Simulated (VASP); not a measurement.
# Ru in VASP: a series of runs, part 2 of 2

VASP 6.6.1. Earlier steps stand in the parts before.

### 4 Electric field gradients, PBE (atom 2 (Ru) moved by [0.056569, 0.056569, 0.0] A)

Input file INCAR:

```
PREC = Accurate ; ENCUT = 520
EDIFF = 1E-8 ; ISMEAR = -1
SIGMA = 0.03 ; LREAL = False
LASPH = True ; NELM = 80
ALGO = Normal ; ISIF = 2
LWAVE = False ; LCHARG = False
GGA = PE ; LEFG = True
NBANDS = 21
```

Input file KPOINTS:

```
regular mesh
0
Gamma
  10 10 10
```

Input file POSCAR:

```
Ru
1.0
    0.0000000000      2.7269856412      2.7269856412
    2.7269856412      0.0000000000      2.7269856412
    2.7269856412      2.7269856412      0.0000000000
Ru
2
Direct
    0.0000000000      0.0000000000      0.0000000000
    0.2500000000      0.2500000000      0.2707441503
```

Potentials or basis: VASP PAW PBE potentials, release 64 (Ru_pv).

Run with:

```console
> cat potpaw_PBE.64/Ru_pv/POTCAR > POTCAR
> mpirun -np 1 vasp_std > vasp.out
```

OUTCAR:

```text
PREC = Accurate
   ENCUT = 520
   EDIFF = 1E-8
   ISMEAR = -1
   LREAL = False
   LASPH = True
   NELM = 80
   ISIF = 2
   GGA = PE

 ion  position               nearest neighbor table
   1  0.000  0.000  0.000-   2 2.30   2 2.36   2 2.36   2 2.43
   2  0.250  0.250  0.271-   1 2.30   1 2.36   1 2.36   1 2.43

  LATTYP: Found a face centered cubic cell.
 ALAT       =     5.4539712824

  Lattice vectors:

 A1 = (   0.0000000000,   2.7269856412,   2.7269856412)
 A2 = (   2.7269856412,   0.0000000000,   2.7269856412)
 A3 = (   2.7269856412,   2.7269856412,   0.0000000000)

Analysis of symmetry for initial positions (statically):
=====================================================================
 Subroutine PRICEL returns:
 Original cell was already a primitive cell.

 Routine SETGRP: Setting up the symmetry group for a
 face centered cubic supercell.

 Subroutine GETGRP returns: Found  4 space group operations
[... 765 lines left out ...]
  volume of cell :       40.56
      direct lattice vectors                 reciprocal lattice vectors
     0.000000000  2.726985641  2.726985641    -0.183352634  0.183352634  0.183352634
     2.726985641  0.000000000  2.726985641     0.183352634 -0.183352634  0.183352634
     2.726985641  2.726985641  0.000000000     0.183352634  0.183352634 -0.183352634

 POSITION                                       TOTAL-FORCE (eV/Angst)
 -----------------------------------------------------------------------------------
      0.00000      0.00000      0.00000         0.740901      0.740901     -0.097168
      1.42006      1.42006      1.36349        -0.740901     -0.740901      0.097168
 -----------------------------------------------------------------------------------
    total drift:                                0.000019      0.000019      0.000006

  FREE ENERGIE OF THE ION-ELECTRON SYSTEM (eV)
  ---------------------------------------------------
  free  energy   TOTEN  =       -16.0528512374 eV

  energy  without entropy=      -16.0461401428  energy(sigma->0) =      -16.04949569

 Electric field gradients (V/A^2)
---------------------------------------------------------------------
 ion       V_xx      V_yy      V_zz      V_xy      V_xz      V_yz
---------------------------------------------------------------------
   1       0.243     0.243    -0.486     3.826   -15.772   -15.772
   2       0.243     0.243    -0.486     3.825   -15.771   -15.771
---------------------------------------------------------------------

 Electric field gradients after diagonalization (V/A^2)
 (convention: |V_zz| > |V_xx| > |V_yy|)
----------------------------------------------------------------------
 ion       V_xx      V_yy      V_zz     asymmetry (V_yy - V_xx)/ V_zz
----------------------------------------------------------------------
   1     -20.629    -3.583    24.212       0.704
   2     -20.629    -3.582    24.211       0.704
----------------------------------------------------------------------

           NMR quadrupolar parameters

 Cq : quadrupolar parameter    Cq=e*Q*V_zz/h
 eta: asymmetry parameters     (V_yy - V_xx)/ V_zz
 Q  : nuclear electric quadrupole moment in mb (millibarn)
----------------------------------------------------------------------
 ion       Cq(MHz)       eta       Q (mb)
----------------------------------------------------------------------
   1       0.059       0.704       1.000
   2       0.059       0.704       1.000
----------------------------------------------------------------------
```

OSZICAR:

```text
N       E                     dE             d eps       ncg     rms          rms(c)
DAV:   1     0.288226882920E+03    0.28823E+03   -0.17013E+04 11876   0.136E+03
DAV:   2    -0.109304878809E+02   -0.29916E+03   -0.28914E+03 12579   0.418E+02
DAV:   3    -0.165282362032E+02   -0.55977E+01   -0.55538E+01 13344   0.652E+01
DAV:   4    -0.165876280564E+02   -0.59392E-01   -0.59367E-01 15867   0.612E+00
DAV:   5    -0.165886594680E+02   -0.10314E-02   -0.10313E-02 14462   0.603E-01    0.117E+01
DAV:   6    -0.160883484024E+02    0.50031E+00   -0.15037E+00 12274   0.109E+01    0.398E+00
DAV:   7    -0.160600257298E+02    0.28323E-01   -0.48438E-02 14437   0.193E+00    0.165E+00
DAV:   8    -0.160527712208E+02    0.72545E-02   -0.12266E-02 12289   0.928E-01    0.108E-01
DAV:   9    -0.160528092886E+02   -0.38068E-04   -0.27684E-04 14422   0.161E-01    0.455E-02
DAV:  10    -0.160528520537E+02   -0.42765E-04   -0.32811E-05 13219   0.464E-02    0.380E-03
DAV:  11    -0.160528516582E+02    0.39550E-06   -0.10794E-06 17783   0.747E-03    0.191E-03
DAV:  12    -0.160528512208E+02    0.43741E-06   -0.86311E-08 13332   0.235E-03    0.412E-04
DAV:  13    -0.160528512104E+02    0.10427E-07   -0.60794E-09  9296   0.568E-04    0.133E-04
DAV:  14    -0.160528512226E+02   -0.12210E-07   -0.10565E-09  8847   0.247E-04    0.351E-05
DAV:  15    -0.160528512343E+02   -0.11667E-07   -0.15412E-10  8962   0.103E-04    0.114E-05
DAV:  16    -0.160528512374E+02   -0.30873E-08   -0.37869E-11  8632   0.418E-05
   1 F= -.16052851E+02 E0= -.16049496E+02  d E =-.671109E-02
```

Wall time 10 min (1 thread of Intel Xeon 8259CL, shared host); peak memory 0.31 GiB.

Results:

* Free energy: -16.0529 eV
* Pressure: 0.7 GPa
* Largest force: 1.052 eV/Å
* Band gap on the k mesh: zero (band 14 reaches 7.34 eV, above the bottom of band 15 at 6.53 eV)

Forces in eV/Å, atoms in the order of the input:
```
Ru   0.741  0.741 -0.097
Ru  -0.741 -0.741  0.097
```

Stress tensor (GPa, compression positive):
```
 0.56 -0.07 -3.02
-0.07  0.56 -3.02
-3.02 -3.02  0.88
```

Electric field gradients, principal values (V/Å²):
| atom | least | middle | greatest (by size) |
| --- | --- | --- | --- |
| 1 Ru | -3.583 | -20.629 | 24.212 |
| 2 Ru | -3.582 | -20.629 | 24.211 |

Caveat: the cell differs from its parent crystal (atom 2 (Ru) moved by [0.056569, 0.056569, 0.0] A); without QUAD_EFG the Cq values of the log hold for a quadrupole moment of 1 mb, not for the nuclei; forces of over 1 eV/Å act on the atoms, so gaps and moduli don't describe the material at rest.

### 5 The runs side by side

| cell | gap on the mesh (eV) | pressure (GPa) |
| --- | --- | --- |
| a = 3.818, b = 3.818, c = 3.779 Å, angles 60.3, 60.3, 59.3°, 2 atoms | none | 7.6 |
| a = 3.838, b = 3.838, c = 3.896 Å, angles 59.5, 59.5, 61.0°, 2 atoms | none | 0.2 |
| a = 3.857 Å, angles 60.0°, 2 atoms | none | 0.7 |

Alike in all rows: task electric field gradients; level PBE; potentials or basis VASP PAW PBE potentials, release 64 (Ru_pv); no spin polarisation; k mesh 10 × 10 × 10; cutoff (eV) 520; smearing fermi-dirac 0.03 eV.

Caveats: forces of over 1 eV/Å act on the atoms, so gaps and moduli don't describe the material at rest (some runs).

Absolute energies hang on the potentials; compare differences alone.
